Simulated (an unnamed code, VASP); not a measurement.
AlN: VASP beside the unnamed code

INCAR

```
SYSTEM = AlN
PREC = Accurate
ENCUT = 520
EDIFF = 1E-6
ISMEAR = 0
SIGMA = 0.05
LREAL = .False.
LASPH = .True.
NELM = 100
ALGO = Normal
ISIF = 2
LWAVE = .False.
LCHARG = .False.
GGA = CA
IBRION = 2
NSW = 50
EDIFFG = -0.01
```

File KPOINTS:

```
Automatic mesh
0
Gamma
  9 9 6
  0 0 0
```

Contents of POSCAR:

```
AlN
1.0
    3.1813000000      0.0000000000      0.0000000000
   -1.5906500000      2.7550866171      0.0000000000
    0.0000000000      0.0000000000      4.5481000000
Al N
2 2
Direct
    0.3333333333      0.6666666667      0.0015210172
    0.6666666667      0.3333333333      0.5015210172
    0.3333333333      0.6666666667      0.3834789828
    0.6666666667      0.3333333333      0.8834789828
```

Input for the unnamed code:

```yaml
crystal:
  lattice:
    - [3.1813, 0.0, 0.0]
    - [-1.59065, 2.7550866171, 0.0]
    - [0.0, 0.0, 4.5481]
  atoms:
    - { symbol: Al, position: [0.3333333333, 0.6666666667, 0.0015210172] }
    - { symbol: Al, position: [0.6666666667, 0.3333333333, 0.5015210172] }
    - { symbol: "N", position: [0.3333333333, 0.6666666667, 0.3834789828] }
    - { symbol: "N", position: [0.6666666667, 0.3333333333, 0.8834789828] }
basis:
  ecutwfc: 520.0
kpoints:
  mp_grid: { grid: [9, 9, 6] }
hamiltonian:
  xc: lda
  pseudopotentials: { kind: paw, paw: { folder: soft_1 } }
scf:
  occupations: { method: gaussian, width: 0.05 }
output:
  forces: true
  stress: true
  eigenvalues: true
relax:
  adjacent_minimum: "off"
  f_tol: 0.01
  max_steps: 30
```

Alike in both runs: task relaxation of the atoms; functional LDA; k mesh 9 × 9 × 6; occupations gaussian, width 0.05 eV; no spin polarisation.

```csv
,VASP,unnamed code
version,VASP 6.6.1,unnamed code
potentials or method,"VASP PAW LDA potentials, release 64 (Al, N), cutoff 520 eV","scalar-relativistic, plane waves, PAW"
valence electrons in the cell,16,16
```

|  | VASP | unnamed code | unnamed code less VASP |
| --- | --- | --- | --- |
| gap on the k mesh at the Fermi level, each at its own relaxed structure (eV) | 3.85 | 3.84 | -0.002 |

LDA's correlation is that of Perdew and Zunger in VASP and of Perdew and Wang (1992) in the unnamed code. The unnamed code's warnings: stress scf threshold loose.

Cost of the runs:

|  | VASP | unnamed code |
| --- | --- | --- |
| wall time | not given | 12 s |
| run on | 1 core | 1 thread |
| processor | Intel Xeon Platinum 8488C (Sapphire Rapids) | Intel Xeon Platinum 8259CL (Skylake/Cascade Lake) |
| launch command | `mpirun -np 1 vasp_std > vasp.out` | `dft run input.yaml --threads 1 --pin off --max-ram 2048MiB --backend cpu --events-out ev --progress --plain --runs-dir out` |

Each time is that of a single run on a shared host, so it is rough. The unnamed code's time covers its whole relaxation, of 5 steps. The unnamed code was a development build.
